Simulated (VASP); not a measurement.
# Os (Fd-3m) in VASP: notebook, part 2 of 2

VASP 6.6.1.

### 4 Relaxation of cell and atoms, LDA, target pressure 30 GPa, at which the enthalpy is minimised

Input file INCAR:

```
SYSTEM = Os
PREC = Accurate
ENCUT = 600
EDIFF = 1E-6
ISMEAR = 0
SIGMA = 0.05
LREAL = .FALSE.
LASPH = .TRUE.
NELM = 60
ALGO = Normal
ISIF = 3
LWAVE = .FALSE.
LCHARG = .FALSE.
GGA = CA
IBRION = 2
NSW = 60
EDIFFG = -0.01
PSTRESS = 300.0
```

Input file KPOINTS:

```
Automatic mesh
0
G
  15 15 15
  0 0 0
```

Input file POSCAR:

```
Os
1.0
    0.0000000000      2.6300000000      2.6300000000
    2.6300000000      0.0000000000      2.6300000000
    2.6300000000      2.6300000000      0.0000000000
Os
2
Direct
    0.0000000000      0.0000000000      0.0000000000
    0.2500000000      0.2500000000      0.2500000000
```

Potentials or basis: VASP PAW LDA potentials, release 64 (Os).

Launch:

```console
$ cat potpaw_LDA.64/Os/POTCAR > POTCAR
$ mpirun -np 1 vasp_std > vasp.out
```

OUTCAR:

```text
SYSTEM = Os
   PREC = Accurate
   ENCUT = 600
   EDIFF = 1E-6
   ISMEAR = 0
   LREAL = .FALSE.
   LASPH = .TRUE.
   NELM = 60
   ISIF = 3
   GGA = CA
   IBRION = 2
   NSW = 60
   EDIFFG = -0.01
   PSTRESS = 300.0

 ion  position               nearest neighbor table
   1  0.000  0.000  0.000-   2 2.28   2 2.28   2 2.28   2 2.28
   2  0.250  0.250  0.250-   1 2.28   1 2.28   1 2.28   1 2.28

  LATTYP: Found a face centered cubic cell.
 ALAT       =     5.2600000000

  Lattice vectors:

 A1 = (   0.0000000000,   2.6300000000,   2.6300000000)
 A2 = (   2.6300000000,   0.0000000000,   2.6300000000)
 A3 = (   2.6300000000,   2.6300000000,   0.0000000000)

Analysis of symmetry for initial positions (statically):
=====================================================================
 Subroutine PRICEL returns:
 Original cell was already a primitive cell.

 Routine SETGRP: Setting up the symmetry group for a
 face centered cubic supercell.

 Subroutine GETGRP returns: Found 48 space group operations
 (whereof 24 operations were pure point group operations)
 out of a pool of 48 trial point group operations.

The static configuration has the point symmetry T_d .
 The point group associated with its full space group is O_h .

Analysis of symmetry for dynamics (positions and initial velocities):
=====================================================================
 Subroutine PRICEL returns:
 Original cell was already a primitive cell.

 Routine SETGRP: Setting up the symmetry group for a
 face centered cubic supercell.

 Subroutine GETGRP returns: Found 48 space group operations
 (whereof 24 operations were pure point group operations)
 out of a pool of 48 trial point group operations.

The dynamic configuration has the point symmetry T_d .
 The point group associated with its full space group is O_h .

 Subroutine INISYM returns: Found 48 space group operations
 (whereof 24 operations are pure point group operations),
 and found     1 'primitive' translations

----------------------------------------------------------------------------------------

                                     Primitive cell

  volume of cell :      36.3829

  direct lattice vectors                    reciprocal lattice vectors
     0.000000000  2.630000000  2.630000000    -0.190114068  0.190114068  0.190114068
     2.630000000  0.000000000  2.630000000     0.190114068 -0.190114068  0.190114068
     2.630000000  2.630000000  0.000000000     0.190114068  0.190114068 -0.190114068

  length of vectors
     3.719381669  3.719381669  3.719381669     0.329287226  0.329287226  0.329287226

  position of ions in fractional coordinates (direct lattice)
     0.000000000  0.000000000  0.000000000
     0.250000000  0.250000000  0.250000000

  ion indices of the primitive-cell ions
   primitive index   ion index
                 1           1
                 2           2

----------------------------------------------------------------------------------------

 KPOINTS: Automatic mesh

Automatic generation of k-mesh.
 Grid dimensions read from file:
 generate k-points for:   15   15   15
[... 53 lines left out ...]
   NGXF,Y,Z  is equivalent  to a cutoff of  26.82, 26.82, 26.82 a.u.
 SYSTEM =  Os
   PREC   = accura    normal or accurate (medium, high low for compatibility)
   ISTART =      0    job   : 0-new  1-cont  2-samecut
   ICHARG =      2    charge: 1-file 2-atom 10-const
   ISPIN  =      1    spin polarized calculation?
   LNONCOLLINEAR =      F non collinear calculations
   LSORBIT =      F    spin-orbit coupling
   LASPH  =      T    aspherical Exc in radial PAW
   ENCUT  =  600.0 eV  44.10 Ry    6.64 a.u.   7.43  7.43  7.43*2*pi/ulx,y,z
   NELM   =     60;   NELMIN=  2; NELMDL= -5     # of ELM steps
   EDIFF  = 0.1E-05   stopping-criterion for ELM
   LREAL  =      F    real-space projection
   EDIFFG = -.1E-01   stopping-criterion for IOM
   NSW    =     60    number of steps for IOM
   IBRION =      2    ionic relax: 0-MD 1-quasi-New 2-CG
   NFREE  =      1    steps in history (QN), initial steepest desc. (CG)
   ISIF   =      3    stress and relaxation
   ISYM   =      2    0-nonsym 1-usesym 2-fastsym
   POTIM  = 0.5000    time-step for ionic-motion
   TEBEG  =    0.0;   TEEND  =   0.0 temperature during run
   PSTRESS=  300.0 pullay stress
   NELECT =      16.0000    total number of electrons
   NUPDOWN=      -1.0000    fix difference up-down
   EMIN   =  10.00;   EMAX   =-10.00  energy-range for DOS
   EFERMI =   0.00;   METHOD = LEGACY
   ISMEAR =     0;   SIGMA  =   0.05  broadening in eV -4-tet -1-fermi 0-gaus
   EFERMI_NEDOS =   21; number of points for ismear=-14 and -15
   IALGO  =     38    algorithm
   IMIX   =      4    mixing-type and parameters
     AMIX     =   0.40;   BMIX     =  1.00
     AMIX_MAG =   1.60;   BMIX_MAG =  1.00
  volume/ion in A,a.u.               =      18.19       122.76
  Fermi-wavevector in a.u.,A,eV,Ry     =   1.244942  2.352599 21.087402  1.549880
  Thomas-Fermi vector in A             =   2.379186
   LORBIT       =      0    0 simple, 1 ext, 2 COOP (PROOUT), +10 PAW based schemes
   GGA     = CA    functional components
   LHFCALC =     F    Hartree Fock is set to
   AEXX    =    0.0000 exact exchange contribution
   IVDW    =     0    specifies the selected vdW correction
   LEPSILON=     F    determine dielectric tensor
   LRPA    =     F    only Hartree local field effects (RPA)
 conjugate gradient relaxation of ions
 non-spin polarized calculation
 Gauss-broadening in eV      SIGMA  =   0.05
  energy-cutoff  :      600.00
  volume of cell :       36.38
 maximum number of plane-waves:      1243
 NGX is ok and might be reduce to    30

--------------------------------------- Ionic step        1  -------------------------------------------

 number of electron      16.0000000 magnetization

 Free energy of the ion-electron system (eV)
  ---------------------------------------------------
  ext. energy  EPLUGINS =         0.00000000
  ---------------------------------------------------
  free energy    TOTEN  =       -22.01321016 eV

  energy without entropy =      -22.01129169  energy(sigma->0) =      -22.01225092

------------------------ aborting loop because EDIFF is reached ----------------------------------------

  FORCE on cell =-STRESS in cart. coord.  units (eV):
  Direction    XX          YY          ZZ          XY          YZ          ZX
  --------------------------------------------------------------------------------------
  -------------------------------------------------------------------------------------
  Total        7.5403615      7.5403615      7.5403615     -0.0000000     -0.0000000      0.0000000
  in kB      332.0515461    332.0515461    332.0515461     -0.0000000     -0.0000000      0.0000000
  external PRESSURE =      32.0515461 kB  Pullay stress =     300.0000000 kB
[... 63 lines left out ...]
--------------------------------------- Ionic step        3  -------------------------------------------

 number of electron      16.0000000 magnetization

 Free energy of the ion-electron system (eV)
  ---------------------------------------------------
  ext. energy  EPLUGINS =         0.00000000
  ---------------------------------------------------
  free energy    TOTEN  =       -22.07857270 eV

  energy without entropy =      -22.07656585  energy(sigma->0) =      -22.07756928

 E-fermi :   5.9624     XC(G=0): -12.2331

 val. band max:        5.9621401572   @ k =  -0.4000   0.0667   0.0000
 cond. band min:       5.9677281794   @ k =   0.3333   0.1333   0.0667
 fundamental gap:      0.0055880221
 Fermi energy:         5.9624382046

 k-point     1 :       0.0000    0.0000    0.0000
  band No.  band energies     occupation
      1      -2.5341      2.00000
      2       0.8203      2.00000
      3       0.8203      2.00000
      4       1.8429      2.00000
      5       1.8429      2.00000
      6       1.8429      2.00000
      7       5.3030      2.00000
      8       5.3030      2.00000
      9       5.3030      2.00000
     10       9.2111      0.00000
     11       9.2111      0.00000
     12      17.6756      0.00000
[... 331 lines left out ...]
 k-point    24 :       0.2000    0.1333    0.0000
  band No.  band energies     occupation
      1      -1.6818      2.00000
      2       0.1462      2.00000
      3       1.1752      2.00000
      4       1.7780      2.00000
      5       1.8666      2.00000
      6       2.7293      2.00000
      7       3.8604      2.00000
      8       5.5353      2.00000
      9       5.6264      2.00000
     10       8.4458      0.00000
     11       9.5118      0.00000
     12      16.4173      0.00000

 [... further k-points ...]

------------------------ aborting loop because EDIFF is reached ----------------------------------------

  FORCE on cell =-STRESS in cart. coord.  units (eV):
  Direction    XX          YY          ZZ          XY          YZ          ZX
  --------------------------------------------------------------------------------------
  -------------------------------------------------------------------------------------
  Total        6.8573007      6.8573007      6.8573007      0.0000000      0.0000000      0.0000000
  in kB      299.2427347    299.2427347    299.2427347      0.0000000      0.0000000      0.0000000
  external PRESSURE =      -0.7572653 kB  Pullay stress =     300.0000000 kB
[... 21 lines left out ...]
  energy  without entropy=      -22.0765658534  energy(sigma->0) =      -22.07756928

  enthalpy is  TOTEN    =       -15.2039188855 eV   P V=        6.8746538118

 reached required accuracy - stopping structural energy minimisation
```

CONTCAR:

```text
Os
   1.00000000000000
    -0.0000000000000000    2.6379712318227848    2.6379712318227848
     2.6379712318227848   -0.0000000000000000    2.6379712318227848
     2.6379712318227848    2.6379712318227848   -0.0000000000000000
  Os
     2
Direct
     0.0000000000000000    0.0000000000000000    0.0000000000000000
     0.2500000000000000    0.2500000000000000    0.2500000000000000

  0.00000000E+00  0.00000000E+00  0.00000000E+00
  0.00000000E+00  0.00000000E+00  0.00000000E+00
```

It took 2 min on 1 thread of Intel Xeon Platinum 8259CL at 2.50GHz (Skylake/Cascade Lake), shared host; peak memory 0.2 GiB.

Results:

```
Free energy                                                : -22.0786 eV
Relaxed volume                                             : 18.36 Å³/atom
Relaxed cell                                               : a = 3.731 Å, b = 3.731 Å, c = 3.731 Å, α = 60.00°, β = 60.00°, γ = 60.00°
Space group after relaxing (to 0.1 Å)                      : Fd-3m (No. 227)
Energy change on relaxing (the run minimises the enthalpy) : -32.7 meV/atom
Ionic steps                                                : 3
Pressure after relaxing                                    : 29.9 GPa
Band gap on the k mesh                                     : zero (bands 8 and 9 overlap by 1.26 eV)
```

Step by step:
```
step  energy change (eV)  largest force (eV/Å)  pressure (GPa)  volume (Å³)
   1              0.0000                0.0000           33.21        36.38
   2             -0.2942                0.0000           15.89        38.33
   3             -0.0654                0.0000           29.92        36.71
```

Final structure:
```
Os
1.0
     0.00000    2.63797    2.63797
     2.63797    0.00000    2.63797
     2.63797    2.63797    0.00000
Os
2
Direct
  0.00000 0.00000 0.00000
  0.25000 0.25000 0.25000
```

Caveat: the cell is relaxed towards a set pressure, so the run minimises the enthalpy, not the energy; spin-orbit coupling is left out, which moves the levels of the heavy elements.

### 5 The runs side by side

```csv
cell,gap on the mesh (eV),pressure (GPa)
relaxed to 10 GPa,none,10.1
relaxed to 20 GPa,none,20.0
relaxed to 30 GPa,none,29.9
```

Alike in all rows: task relaxation of cell and atoms; level LDA; potentials or basis VASP PAW LDA potentials, release 64 (Os); no spin polarisation; k mesh 15 × 15 × 15; cutoff (eV) 600; smearing gaussian 0.05 eV.

Caveats: the cell is relaxed towards a set pressure, so the run minimises the enthalpy, not the energy; spin-orbit coupling is left out, which moves the levels of the heavy elements.

Absolute energies hang on the potentials; compare differences alone.
